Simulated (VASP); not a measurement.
# HgTe in VASP: single point with LDA

Aim: the single point of HgTe with LDA.

All numbers are computed with VASP 6.6.1; they aren't measurements. Logs are shortened: lines on timing, memory, paths and dates and some standing lists are left out, and cuts for length are marked.

## 1. The cell of the first run

The cell holds layers a few Å apart, 2 atoms: a = 4.581 Å, b = 4.581 Å, c = 7.472 Å, α = 94.07°, β = 94.07°, γ = 140.19°.

## 2. Single point, LDA

Contents of INCAR:

```
ALGO     = Normal         # electronic algorithm
EDIFF    = 1E-6           # SCF threshold, eV
ENCUT    = 400            # plane-wave cutoff, eV
GGA_COMPAT= False        
ISIF     = 2              # what is computed and relaxed
ISMEAR   = 1              # smearing method
LASPH    = True           # aspherical terms in the spheres
LCHARG   = True           # write CHGCAR
LELF     = True           # ELF
LREAL    = False          # projectors in reciprocal space
LVHAR    = True         
LWAVE    = False          # write WAVECAR
NBANDS   = 16             # bands
NELM     = 120            # most SCF steps
NELMDL   = -8           
PREC     = Accurate       # precision mode
SIGMA    = 0.1            # smearing width, eV
```

Contents of KPOINTS:

```
k-points
0
Gamma
  5 5 5
```

Contents of POSCAR:

```
HgTe
1.0
   -3.0456030000      3.0456030000      1.5594100000
    3.0456030000     -3.0456030000      1.5594100000
    5.1669233436      5.1669233436     -1.5594100000
Hg Te
1 1
Direct
    0.1473605663      0.6473605663      0.2947211326
    0.0000000000      0.0000000000      0.0000000000
```

Potentials or basis: VASP PAW LDA potentials, release 64 (Hg, Te).

Command:

```bash
cat potpaw_LDA.64/Hg/POTCAR potpaw_LDA.64/Te/POTCAR > POTCAR
mpirun -np 1 vasp_std > vasp.out
```

OUTCAR:

```text
EDIFF = 1E-6
   ENCUT = 400
   ISIF = 2
   ISMEAR = 1
   LASPH = True
   LREAL = False
   NELM = 120
   NELMDL = -8
   PREC = Accurate

 ion  position               nearest neighbor table
   1  0.147  0.647  0.295-   2 3.14   2 3.14
   2  0.000  0.000  0.000-   1 3.14   1 3.14

  LATTYP: Found a face centered orthorhombic cell.
 ALAT       =     3.1188200000
 B/A-ratio  =     2.7620273489
 C/A-ratio  =     4.6858318648

  Lattice vectors:

 A1 = (   8.2125263436,   2.1213203436,  -0.0000000000)
 A2 = (   5.1669233436,   5.1669233436,   1.5594100000)
 A3 = (   3.0456030000,  -3.0456030000,   1.5594100000)

Analysis of symmetry for initial positions (statically):
=====================================================================
 Subroutine PRICEL returns:
 Original cell was already a primitive cell.

 Routine SETGRP: Setting up the symmetry group for a
 face centered orthorhombic supercell.

 Subroutine GETGRP returns: Found  2 space group operations
 (whereof  2 operations were pure point group operations)
 out of a pool of  8 trial point group operations.

The static configuration has the point symmetry C_2 .

Analysis of symmetry for dynamics (positions and initial velocities):
=====================================================================
 Subroutine PRICEL returns:
 Original cell was already a primitive cell.

 Routine SETGRP: Setting up the symmetry group for a
 face centered orthorhombic supercell.

 Subroutine GETGRP returns: Found  2 space group operations
 (whereof  2 operations were pure point group operations)
 out of a pool of  8 trial point group operations.

The dynamic configuration has the point symmetry C_2 .

 Subroutine INISYM returns: Found  2 space group operations
 (whereof  2 operations are pure point group operations),
 and found     1 'primitive' translations

----------------------------------------------------------------------------------------

                                     Primitive cell

  volume of cell :      98.1580

  direct lattice vectors                    reciprocal lattice vectors
    -3.045603000  3.045603000  1.559410000    -0.033700858  0.130470244  0.320634086
     3.045603000 -3.045603000  1.559410000     0.130470244 -0.033700858  0.320634086
     5.166923344  5.166923344 -1.559410000     0.096769386  0.096769386  0.000000000

  length of vectors
     4.580737366  4.580737366  7.471676735     0.347799439  0.347799439  0.136852578

  position of ions in fractional coordinates (direct lattice)
     0.147360566  0.647360566  0.294721133
     0.000000000  0.000000000  0.000000000

  ion indices of the primitive-cell ions
   primitive index   ion index
                 1           1
                 2           2

----------------------------------------------------------------------------------------

 KPOINTS: k-points

Automatic generation of k-mesh.
 Grid dimensions read from file:
 generate k-points for:    5    5    5

 Generating k-lattice:

  Cartesian coordinates                     Fractional coordinates (reciprocal lattice)
    -0.006740172  0.026094049  0.064126817     0.200000000  0.000000000 -0.000000000
     0.026094049 -0.006740172  0.064126817     0.000000000  0.200000000 -0.000000000
     0.019353877  0.019353877  0.000000000     0.000000000  0.000000000  0.200000000

  Length of vectors
     0.069559888  0.069559888  0.027370516

  Shift w.r.t. Gamma in fractional coordinates (k-lattice)
     0.000000000  0.000000000  0.000000000

 Subroutine IBZKPT returns following result:
 ===========================================

 Found     39 irreducible k-points:

 Following reciprocal coordinates:
            Coordinates               Weight
  0.000000  0.000000  0.000000      1.000000
  0.200000  0.000000 -0.000000      4.000000
  0.000000  0.200000 -0.200000      4.000000
  0.400000  0.000000 -0.000000      4.000000
  0.000000  0.400000 -0.400000      4.000000
  0.200000  0.200000 -0.000000      4.000000
[... 16 lines left out ...]
  0.200000  0.400000  0.200000      2.000000
 -0.200000  0.200000  0.200000      4.000000
 [... further k-points ...]
   k-points           NKPTS =     39   k-points in BZ     NKDIM =     39   number of bands    NBANDS=     16
   number of dos      NEDOS =    301   number of ions     NIONS =      2
   total plane-waves  NPLWV =  45000
   dimension x,y,z NGX =    30 NGY =   30 NGZ =   50
   dimension x,y,z NGXF=    60 NGYF=   60 NGZF=  100
   ions per type =               1   1
   NGX,Y,Z   is equivalent  to a cutoff of  10.89, 10.89, 11.13 a.u.
   NGXF,Y,Z  is equivalent  to a cutoff of  21.78, 21.78, 22.25 a.u.
 SYSTEM =  unknown system
   PREC   = accura    normal or accurate (medium, high low for compatibility)
   ISTART =      0    job   : 0-new  1-cont  2-samecut
   ICHARG =      2    charge: 1-file 2-atom 10-const
   ISPIN  =      1    spin polarized calculation?
   LNONCOLLINEAR =      F non collinear calculations
   LSORBIT =      F    spin-orbit coupling
   LASPH  =      T    aspherical Exc in radial PAW
   ENCUT  =  400.0 eV  29.40 Ry    5.42 a.u.   7.47  7.47 12.18*2*pi/ulx,y,z
   NELM   =    120;   NELMIN=  2; NELMDL= -8     # of ELM steps
   EDIFF  = 0.1E-05   stopping-criterion for ELM
   LREAL  =      F    real-space projection
   EDIFFG = 0.1E-04   stopping-criterion for IOM
   NSW    =      0    number of steps for IOM
   IBRION =     -1    ionic relax: 0-MD 1-quasi-New 2-CG
   NFREE  =      0    steps in history (QN), initial steepest desc. (CG)
   ISIF   =      2    stress and relaxation
   ISYM   =      2    0-nonsym 1-usesym 2-fastsym
   POTIM  = 0.5000    time-step for ionic-motion
   TEBEG  =    0.0;   TEEND  =   0.0 temperature during run
   PSTRESS=    0.0 pullay stress
   NELECT =      18.0000    total number of electrons
   NUPDOWN=      -1.0000    fix difference up-down
   EMIN   =  10.00;   EMAX   =-10.00  energy-range for DOS
   EFERMI =   0.00;   METHOD = LEGACY
   ISMEAR =     1;   SIGMA  =   0.10  broadening in eV -4-tet -1-fermi 0-gaus
   EFERMI_NEDOS =   21; number of points for ismear=-14 and -15
   IALGO  =     38    algorithm
   IMIX   =      4    mixing-type and parameters
     AMIX     =   0.40;   BMIX     =  1.00
     AMIX_MAG =   1.60;   BMIX_MAG =  1.00
  volume/ion in A,a.u.               =      49.08       331.20
  Fermi-wavevector in a.u.,A,eV,Ry     =   0.930087  1.757610 11.769893  0.865063
  Thomas-Fermi vector in A             =   2.056439
   LORBIT       =      0    0 simple, 1 ext, 2 COOP (PROOUT), +10 PAW based schemes
   GGA     = CA    functional components
   LHFCALC =     F    Hartree Fock is set to
   AEXX    =    0.0000 exact exchange contribution
   IVDW    =     0    specifies the selected vdW correction
   LEPSILON=     F    determine dielectric tensor
   LRPA    =     F    only Hartree local field effects (RPA)
 non-spin polarized calculation
 Methfessel and Paxton  Order N= 1 SIGMA  =   0.10
  energy-cutoff  :      400.00
  volume of cell :       98.16
 maximum number of plane-waves:      1796
 NGX is ok and might be reduce to    30

 number of electron      18.0000002 magnetization

 Free energy of the ion-electron system (eV)
  ---------------------------------------------------
  ext. energy  EPLUGINS =         0.00000000
  ---------------------------------------------------
  free energy    TOTEN  =        -3.59959406 eV

  energy without entropy =       -3.59639983  energy(sigma->0) =       -3.59852932

 E-fermi :  -0.0559     XC(G=0):  -7.4210

 val. band max:       -0.0575679226   @ k =   0.2000   0.0000   0.4000
 cond. band min:      -0.0480647454   @ k =  -0.4000  -0.4000   0.4000
 fundamental gap:      0.0095031773
 Fermi energy:        -0.0559440166

 k-point     1 :       0.0000    0.0000    0.0000
  band No.  band energies     occupation
      1     -11.6726      2.00000
      2      -6.6600      2.00000
      3      -5.8560      2.00000
      4      -5.8377      2.00000
      5      -5.3810      2.00000
      6      -5.3587      2.00000
[... 8 lines left out ...]
     15       9.3551      0.00000
     16       9.7046      0.00000

 k-point     2 :       0.2000    0.0000   -0.0000
  band No.  band energies     occupation
      1     -11.1222      2.00000
      2      -6.0969      2.00000
      3      -5.8266      2.00000
      4      -5.7631      2.00000
      5      -5.6334      2.00000
      6      -5.6157      2.00000
[... 8 lines left out ...]
     15       8.0241      0.00000
     16       9.6007      0.00000

 k-point     3 :       0.0000    0.2000   -0.2000
  band No.  band energies     occupation
      1     -11.1207      2.00000
      2      -6.0994      2.00000
      3      -5.8159      2.00000
      4      -5.7387      2.00000
      5      -5.6403      2.00000
      6      -5.6123      2.00000
[... 8 lines left out ...]
     15       8.1555      0.00000
     16       9.5208      0.00000

 k-point     4 :       0.4000    0.0000   -0.0000
  band No.  band energies     occupation
      1      -9.7981      2.00000
      2      -6.0721      2.00000
      3      -5.9973      2.00000
      4      -5.7889      2.00000
      5      -5.6245      2.00000
      6      -5.2932      2.00000
[... 8 lines left out ...]
     15       8.2238      0.00000
     16       9.1536      0.00000
[... 324 lines left out ...]
 k-point    22 :       0.4000    0.2000    0.2000
  band No.  band energies     occupation
      1      -9.7169      2.00000
      2      -6.0699      2.00000
      3      -5.9952      2.00000
      4      -5.7408      2.00000
      5      -5.6053      2.00000
      6      -5.3517      2.00000
[... 8 lines left out ...]
     15       7.1937      0.00000
     16       9.2497      0.00000

 k-point    23 :       0.2000    0.4000    0.2000
  band No.  band energies     occupation
      1      -9.7111      2.00000
      2      -6.0652      2.00000
      3      -5.9784      2.00000
      4      -5.6291      2.00000
      5      -5.6100      2.00000
      6      -5.4612      2.00000
[... 8 lines left out ...]
     15       7.6187      0.00000
     16       8.9477      0.00000

 k-point    24 :      -0.2000    0.2000    0.2000
  band No.  band energies     occupation
      1     -11.5898      2.00000
      2      -6.6641      2.00000
      3      -5.8725      2.00000
      4      -5.7478      2.00000
      5      -5.3718      2.00000
      6      -5.3599      2.00000
[... 8 lines left out ...]
     15       9.0277      0.00000
     16       9.8639      0.00000

 [... further k-points ...]

------------------------ aborting loop because EDIFF is reached ----------------------------------------

  FORCE on cell =-STRESS in cart. coord.  units (eV):
  Direction    XX          YY          ZZ          XY          YZ          ZX
  --------------------------------------------------------------------------------------
  -------------------------------------------------------------------------------------
  Total       -0.8523322     -0.8523322     -5.5165561     -0.0970762      0.3008808     -0.3008808
  in kB      -13.9121381    -13.9121381    -90.0436316     -1.5845205      4.9111081     -4.9111081
  external PRESSURE =     -39.2893026 kB  Pullay stress =       0.0000000 kB

 VOLUME and BASIS-vectors are now :
 -----------------------------------------------------------------------------
  energy-cutoff  :      400.00
  volume of cell :       98.16
      direct lattice vectors                 reciprocal lattice vectors
    -3.045603000  3.045603000  1.559410000    -0.033700858  0.130470244  0.320634086
     3.045603000 -3.045603000  1.559410000     0.130470244 -0.033700858  0.320634086
     5.166923344  5.166923344 -1.559410000     0.096769386  0.096769386  0.000000000

 POSITION                                       TOTAL-FORCE (eV/Angst)
 -----------------------------------------------------------------------------------
      3.04560     -0.00000      0.77971        -0.219053     -0.219053      0.000000
      0.00000      0.00000      0.00000         0.219053      0.219053      0.000000
 -----------------------------------------------------------------------------------
    total drift:                               -0.000170     -0.000170      0.000002

  FREE ENERGIE OF THE ION-ELECTRON SYSTEM (eV)
  ---------------------------------------------------
  free  energy   TOTEN  =        -3.5995940615 eV

  energy  without entropy=       -3.5963998346  energy(sigma->0) =       -3.59852932
```

Wall time 72 s (1 thread of Intel Xeon (Emerald Rapids), shared host); peak memory 0.19 GiB.

Results:

* Free energy: -3.5996 eV
* Largest force: 0.310 eV/Å
* Band gap on the k mesh: 0.01 eV (least direct gap 0.20 eV)

Forces in eV/Å, atoms in the order of the input:
```
Hg  -0.219 -0.219  0.000
Te   0.219  0.219  0.000
```

Caveat: the k points lie up to 0.44 Å⁻¹ apart; spin-orbit coupling is left out, which moves the levels of the heavy elements.
